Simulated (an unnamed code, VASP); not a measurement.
Two plane-wave programs on CdF2

```
CELL_PARAMETERS angstrom
0.00000 2.69400 2.69400
2.69400 0.00000 2.69400
2.69400 2.69400 0.00000
ATOMIC_POSITIONS crystal
Cd 0.00928 0.00928 0.99072
F 0.25000 0.25000 0.25000
F 0.75000 0.75000 0.75000
```

Alike in both runs: task single point; functional LDA; k mesh 5 × 5 × 5; no spin polarisation.

|  | VASP | unnamed code |
| --- | --- | --- |
| version | VASP 6.6.1 | unnamed code |
| potentials or method | VASP PAW LDA potentials, release 64 (Cd, F), cutoff 600 eV | plane waves, PAW |
| occupations | gaussian, width 0.01 eV | fixed |
| valence electrons in the cell | 26 | 34 |

|  | VASP | unnamed code | unnamed code less VASP |
| --- | --- | --- | --- |
| rms of the force components (eV/Å) | 0.100 | 0.087 | -0.0128 |

LDA's correlation is that of Perdew and Zunger in VASP and of Perdew and Wang (1992) in the unnamed code. Atom by atom the forces differ by 0.013 eV/Å (rms over components). VASP's potentials hold 26 valence electrons a cell and the unnamed code's 34, so a difference there can come from the potentials and not from the codes.
